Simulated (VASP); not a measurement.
# TiSi (P1) in VASP: notebook

The runs below take TiSi through single point, with LDA.

All numbers are computed with VASP 6.6.1; they aren't measurements. Logs are shortened: lines on timing, memory, paths and dates and some standing lists are left out, and cuts for length are marked.

## (1) The cell of the first run

The typed cell holds 2 atoms: a = 3.799 Å, b = 2.800 Å, c = 2.800 Å, α = 80.36°, β = 90.00°, γ = 90.00°.

## (2) Single point, LDA

The input, INCAR:

```
PREC = Accurate
ENCUT = 500
EDIFF = 1E-6
ISMEAR = -1
SIGMA = 0.1
LREAL = F
LASPH = T
NELM = 120
ALGO = Normal
ISIF = 2
LWAVE = F
LCHARG = F
NBANDS = 15
GGA_COMPAT = F
```

The input, KPOINTS:

```
Automatic mesh
0
Gamma
  4 5 5
```

The input, POSCAR:

```
TiSi
1.0
    3.7989490000      0.0000000000      0.0000000000
    0.0000000000      1.8066970000      2.1394810000
    0.0000000000     -1.8066970000      2.1394810000
Ti Si
1 1
Direct
    0.0218145311      0.0060906596      0.0346635736
    0.4878898859      0.5541330741      0.5504416986
```

Potentials or basis: VASP PAW LDA potentials, release 64 (Ti_sv, Si).

Launch:

```sh
$ cat potpaw_LDA.64/Ti_sv/POTCAR potpaw_LDA.64/Si/POTCAR > POTCAR
$ mpirun -np 1 vasp_std > vasp.out
```

OUTCAR:

```text
PREC = Accurate
   ENCUT = 500
   EDIFF = 1E-6
   ISMEAR = -1
   LREAL = F
   LASPH = T
   NELM = 120
   ISIF = 2

 ion  position               nearest neighbor table
   1  0.022  0.006  0.035-   2 2.49   2 2.58   2 2.67   2 2.68   2 2.76   2 2.85   2 2.88
   2  0.488  0.554  0.550-   1 2.49   1 2.58   1 2.67   1 2.68   1 2.76   1 2.85   1 2.88

  LATTYP: Found a base centered orthorhombic cell.
 ALAT       =     3.6133940000
 B/A-ratio  =     1.1841946934
 C/A-ratio  =     1.0513519976

  Lattice vectors:

 A1 = (   0.0000000000,   1.8066970000,  -2.1394810000)
 A2 = (   0.0000000000,   1.8066970000,   2.1394810000)
 A3 = (   3.7989490000,   0.0000000000,   0.0000000000)

Analysis of symmetry for initial positions (statically):
=====================================================================
 Subroutine PRICEL returns:
 Original cell was already a primitive cell.

 Routine SETGRP: Setting up the symmetry group for a
 base centered orthorhombic supercell.

 Subroutine GETGRP returns: Found  1 space group operations
 (whereof  1 operations were pure point group operations)
 out of a pool of  8 trial point group operations.

The static configuration has the point symmetry C_1 .

Analysis of symmetry for dynamics (positions and initial velocities):
=====================================================================
 Subroutine PRICEL returns:
 Original cell was already a primitive cell.

 Routine SETGRP: Setting up the symmetry group for a
 base centered orthorhombic supercell.

 Subroutine GETGRP returns: Found  1 space group operations
 (whereof  1 operations were pure point group operations)
 out of a pool of  8 trial point group operations.

The dynamic configuration has the point symmetry C_1 .

 Subroutine INISYM returns: Found  1 space group operations
 (whereof  1 operations are pure point group operations),
 and found     1 'primitive' translations

----------------------------------------------------------------------------------------

                                     Primitive cell

  volume of cell :      29.3689

  direct lattice vectors                    reciprocal lattice vectors
     3.798949000  0.000000000  0.000000000     0.263230699  0.000000000  0.000000000
     0.000000000  1.806697000  2.139481000     0.000000000  0.276748121  0.233701538
     0.000000000 -1.806697000  2.139481000     0.000000000 -0.276748121  0.233701538

  length of vectors
     3.798949000  2.800273736  2.800273736     0.263230699  0.362223593  0.362223593

  position of ions in fractional coordinates (direct lattice)
     0.021814531  0.006090660  0.034663574
     0.487889886  0.554133074  0.550441699

  ion indices of the primitive-cell ions
   primitive index   ion index
                 1           1
                 2           2

----------------------------------------------------------------------------------------

 KPOINTS: Automatic mesh

Automatic generation of k-mesh.
 Grid dimensions read from file:
 generate k-points for:    4    5    5

 Generating k-lattice:

  Cartesian coordinates                     Fractional coordinates (reciprocal lattice)
     0.065807675  0.000000000  0.000000000     0.250000000  0.000000000  0.000000000
     0.000000000  0.055349624  0.046740308     0.000000000  0.200000000  0.000000000
     0.000000000 -0.055349624  0.046740308     0.000000000  0.000000000  0.200000000

  Length of vectors
     0.065807675  0.072444719  0.072444719

  Shift w.r.t. Gamma in fractional coordinates (k-lattice)
     0.000000000  0.000000000  0.000000000

 Subroutine IBZKPT returns following result:
 ===========================================

 Found     51 irreducible k-points:

 Following reciprocal coordinates:
            Coordinates               Weight
  0.000000  0.000000  0.000000      1.000000
  0.250000  0.000000  0.000000      2.000000
  0.500000  0.000000  0.000000      1.000000
  0.000000  0.200000  0.000000      2.000000
  0.000000 -0.000000 -0.200000      2.000000
  0.250000  0.200000  0.000000      2.000000
[... 16 lines left out ...]
  0.500000  0.200000  0.200000      2.000000
  0.000000  0.400000  0.200000      2.000000
 [... further k-points ...]
   k-points           NKPTS =     51   k-points in BZ     NKDIM =     51   number of bands    NBANDS=     15
   number of dos      NEDOS =    301   number of ions     NIONS =      2
   total plane-waves  NPLWV =  11200
   dimension x,y,z NGX =    28 NGY =   20 NGZ =   20
   dimension x,y,z NGXF=    56 NGYF=   40 NGZF=   40
   ions per type =               1   1
   NGX,Y,Z   is equivalent  to a cutoff of  12.25, 11.87, 11.87 a.u.
   NGXF,Y,Z  is equivalent  to a cutoff of  24.51, 23.75, 23.75 a.u.
 SYSTEM =  unknown system
   PREC   = accura    normal or accurate (medium, high low for compatibility)
   ISTART =      0    job   : 0-new  1-cont  2-samecut
   ICHARG =      2    charge: 1-file 2-atom 10-const
   ISPIN  =      1    spin polarized calculation?
   LNONCOLLINEAR =      F non collinear calculations
   LSORBIT =      F    spin-orbit coupling
   LASPH  =      T    aspherical Exc in radial PAW
   ENCUT  =  500.0 eV  36.75 Ry    6.06 a.u.   6.93  5.11  5.11*2*pi/ulx,y,z
   NELM   =    120;   NELMIN=  2; NELMDL= -5     # of ELM steps
   EDIFF  = 0.1E-05   stopping-criterion for ELM
   LREAL  =      F    real-space projection
   EDIFFG = 0.1E-04   stopping-criterion for IOM
   NSW    =      0    number of steps for IOM
   IBRION =     -1    ionic relax: 0-MD 1-quasi-New 2-CG
   NFREE  =      0    steps in history (QN), initial steepest desc. (CG)
   ISIF   =      2    stress and relaxation
   ISYM   =      2    0-nonsym 1-usesym 2-fastsym
   POTIM  = 0.5000    time-step for ionic-motion
   TEBEG  =    0.0;   TEEND  =   0.0 temperature during run
   PSTRESS=    0.0 pullay stress
   NELECT =      16.0000    total number of electrons
   NUPDOWN=      -1.0000    fix difference up-down
   EMIN   =  10.00;   EMAX   =-10.00  energy-range for DOS
   EFERMI =   0.00;   METHOD = LEGACY
   ISMEAR =    -1;   SIGMA  =   0.10  broadening in eV -4-tet -1-fermi 0-gaus
   EFERMI_NEDOS =   21; number of points for ismear=-14 and -15
   IALGO  =     38    algorithm
   IMIX   =      4    mixing-type and parameters
     AMIX     =   0.40;   BMIX     =  1.00
     AMIX_MAG =   1.60;   BMIX_MAG =  1.00
  volume/ion in A,a.u.               =      14.68        99.10
  Fermi-wavevector in a.u.,A,eV,Ry     =   1.337065  2.526686 24.323706  1.787742
  Thomas-Fermi vector in A             =   2.465642
   LORBIT       =      0    0 simple, 1 ext, 2 COOP (PROOUT), +10 PAW based schemes
   GGA     = CA    functional components
   LHFCALC =     F    Hartree Fock is set to
   AEXX    =    0.0000 exact exchange contribution
   IVDW    =     0    specifies the selected vdW correction
   LEPSILON=     F    determine dielectric tensor
   LRPA    =     F    only Hartree local field effects (RPA)
 non-spin polarized calculation
  energy-cutoff  :      500.00
  volume of cell :       29.37
 maximum number of plane-waves:       760
   NGX = 13   NGY = 11   NGZ = 11

 number of electron      15.9999999 magnetization

 Free energy of the ion-electron system (eV)
  ---------------------------------------------------
  ext. energy  EPLUGINS =         0.00000000
  ---------------------------------------------------
  free energy    TOTEN  =       -15.61089829 eV

  energy without entropy =      -15.55889734  energy(sigma->0) =      -15.58489781

 E-fermi :   9.7717     XC(G=0): -11.8996

 val. band max:        9.7684011819   @ k =   0.0000  -0.2000  -0.4000
 cond. band min:       9.8182718454   @ k =   0.2500   0.0000   0.0000
 fundamental gap:      0.0498706635
 Fermi energy:         9.7716999300

 k-point     1 :       0.0000    0.0000    0.0000
  band No.  band energies     occupation
      1     -46.1331      2.00000
      2     -22.9158      2.00000
      3     -22.5203      2.00000
      4     -22.4170      2.00000
      5      -1.6709      2.00000
      6       7.3702      2.00000
      7       8.5455      1.99999
      8       8.7655      1.99991
      9      11.4425      0.00000
     10      12.1429      0.00000
     11      12.6024      0.00000
     12      15.1116      0.00000
     13      15.8336      0.00000
     14      16.3290      0.00000
     15      18.4736      0.00000

 k-point     2 :       0.2500    0.0000    0.0000
  band No.  band energies     occupation
      1     -46.1321      2.00000
      2     -22.9382      2.00000
      3     -22.5193      2.00000
      4     -22.4162      2.00000
      5      -1.1158      2.00000
      6       5.1768      2.00000
      7       8.9048      1.99966
      8       9.8183      0.77126
      9      10.8442      0.00004
     10      11.8023      0.00000
     11      12.6435      0.00000
     12      16.4967      0.00000
     13      16.7613      0.00000
     14      17.7200      0.00000
     15      17.9408      0.00000

 k-point     3 :       0.5000    0.0000    0.0000
  band No.  band energies     occupation
      1     -46.1311      2.00000
      2     -22.9604      2.00000
      3     -22.5184      2.00000
      4     -22.4154      2.00000
      5      -0.3125      2.00000
      6       3.5337      2.00000
      7       9.0563      1.99844
      8      10.4142      0.00324
      9      10.4587      0.00207
     10      11.5312      0.00000
     11      12.6873      0.00000
     12      16.8893      0.00000
     13      17.7613      0.00000
     14      18.3206      0.00000
     15      19.2063      0.00000
[... 343 lines left out ...]
 k-point    23 :       0.5000    0.2000    0.2000
  band No.  band energies     occupation
      1     -46.0846      2.00000
      2     -22.9082      2.00000
      3     -22.6464      2.00000
      4     -22.6183      2.00000
      5       0.6649      2.00000
      6       4.8472      2.00000
      7       8.6749      1.99997
      8      10.1584      0.04100
      9      10.9453      0.00002
     10      10.9777      0.00001
     11      11.4015      0.00000
     12      14.0437      0.00000
     13      15.7208      0.00000
     14      20.0251      0.00000
     15      20.2536      0.00000

 k-point    24 :       0.0000    0.4000    0.2000
  band No.  band energies     occupation
      1     -46.0473      2.00000
      2     -22.9354      2.00000
      3     -22.8310      2.00000
      4     -22.6094      2.00000
      5       1.5031      2.00000
      6       6.0516      2.00000
      7       7.8532      2.00000
      8       9.5831      1.73657
      9       9.8755      0.52311
     10      10.7626      0.00010
     11      13.2101      0.00000
     12      14.6838      0.00000
     13      15.5090      0.00000
     14      16.2981      0.00000
     15      18.5115      0.00000

 [... further k-points ...]

------------------------ aborting loop because EDIFF is reached ----------------------------------------

  FORCE on cell =-STRESS in cart. coord.  units (eV):
  Direction    XX          YY          ZZ          XY          YZ          ZX
  --------------------------------------------------------------------------------------
  -------------------------------------------------------------------------------------
  Total       -1.4122650     -0.8226795     -1.0320068     -0.2161716     -0.0105102     -0.2451362
  in kB      -77.0441331    -44.8801223    -56.2996807    -11.7929384     -0.5733665    -13.3730587
  external PRESSURE =     -59.4079787 kB  Pullay stress =       0.0000000 kB

 VOLUME and BASIS-vectors are now :
 -----------------------------------------------------------------------------
  energy-cutoff  :      500.00
  volume of cell :       29.37
      direct lattice vectors                 reciprocal lattice vectors
     3.798949000  0.000000000  0.000000000     0.263230699  0.000000000  0.000000000
     0.000000000  1.806697000  2.139481000     0.000000000  0.276748121  0.233701538
     0.000000000 -1.806697000  2.139481000     0.000000000 -0.276748121  0.233701538

 POSITION                                       TOTAL-FORCE (eV/Angst)
 -----------------------------------------------------------------------------------
      0.08287     -0.05162      0.08719        -0.949860      0.357700      0.117753
      1.85347      0.00667      2.36322         0.949860     -0.357700     -0.117753
 -----------------------------------------------------------------------------------
    total drift:                               -0.000148     -0.000030      0.000024

  FREE ENERGIE OF THE ION-ELECTRON SYSTEM (eV)
  ---------------------------------------------------
  free  energy   TOTEN  =       -15.6108982864 eV

  energy  without entropy=      -15.5588973377  energy(sigma->0) =      -15.58489781
```

It took 13 s on 1 thread of Intel Xeon (Emerald Rapids), shared host; peak memory 0.14 GiB.

What came out:

* Free energy: -15.6109 eV
* Pressure: -5.9 GPa
* Largest force: 1.022 eV/Å
* Band gap on the k mesh: zero (bands 8 and 9 overlap by 1.07 eV)

Forces on the atoms (eV/Å):
```
Ti  -0.950  0.358  0.118
Si   0.950 -0.358 -0.118
```

Stress tensor (GPa, compression positive):
```
-7.70 -1.18 -1.34
-1.18 -4.49 -0.06
-1.34 -0.06 -5.63
```

Caveat: the k points lie up to 0.46 Å⁻¹ apart, too coarse for converged energies and pressures of a metal; forces of over 1 eV/Å act on the atoms, so gaps and moduli don't describe the material at rest.

## (3) Single point, LDA

The input, INCAR:

```
SYSTEM = TiSi
  PREC = Accurate
  ENCUT = 500
  EDIFF = 1E-6
  ISMEAR = -1
  SIGMA = 0.1
  LREAL = .False.
  LASPH = .True.
  NELM = 120
  ALGO = Normal
  ISIF = 2
  LWAVE = .False.
  LCHARG = .False.
  GGA = CA
  NBANDS = 15
  GGA_COMPAT = .False.
```

The input, KPOINTS:

```
regular mesh
0
Gamma
  4 5 5
  0 0 0
```

The input, POSCAR:

```
TiSi
1.0
    3.7989490000      0.0000000000      0.0000000000
    0.0000000000      1.8066970000      2.1394810000
    0.0000000000     -1.8066970000      2.1394810000
Ti Si
1 1
Direct
    0.0247516171      0.0046421545      0.0355067903
    0.4849526805      0.5555815492      0.5495984930
```

Potentials or basis: VASP PAW LDA potentials, release 64 (Ti_sv, Si).

Launch:

```sh
$ cat potpaw_LDA.64/Ti_sv/POTCAR potpaw_LDA.64/Si/POTCAR > POTCAR
$ mpirun -np 1 vasp_std > vasp.out
```

Run time: 10 s. Hardware: 1 thread of Intel Xeon 8481C, shared host; peak memory 0.14 GiB.

The run converged. Its results:

* Free energy: -15.5842 eV
* Pressure: -5.5 GPa
* Largest force: 1.208 eV/Å
* Band gap on the k mesh: zero (bands 8 and 9 overlap by 1.04 eV)

Forces in eV/Å, atoms in the order of the input:
```
Ti  -1.126  0.417  0.131
Si   1.126 -0.417 -0.131
```

Stress tensor (GPa, compression positive):
```
-7.02 -1.59 -1.56
-1.59 -3.95 -0.08
-1.56 -0.08 -5.40
```

Levels at points of the mesh, in eV from the Fermi level:
```
           k point  band 4  band 5  band 6  band 7  band 8  band 9  band 10  band 11  band 12  band 13
(0.00, 0.00, 0.00)  -32.18  -11.44   -2.45   -1.17   -1.01    1.65     2.37     2.83     5.37     6.06
(0.50, 0.00, 0.00)  -32.18  -10.08   -6.23   -0.72    0.63    0.69     1.76     2.91     7.12     8.00
```

Caveat: the k points lie up to 0.46 Å⁻¹ apart, too coarse for converged energies and pressures of a metal; forces of over 1 eV/Å act on the atoms, so gaps and moduli don't describe the material at rest.

The gap in the log of VASP goes by the Fermi energy; the results here count the filled bands.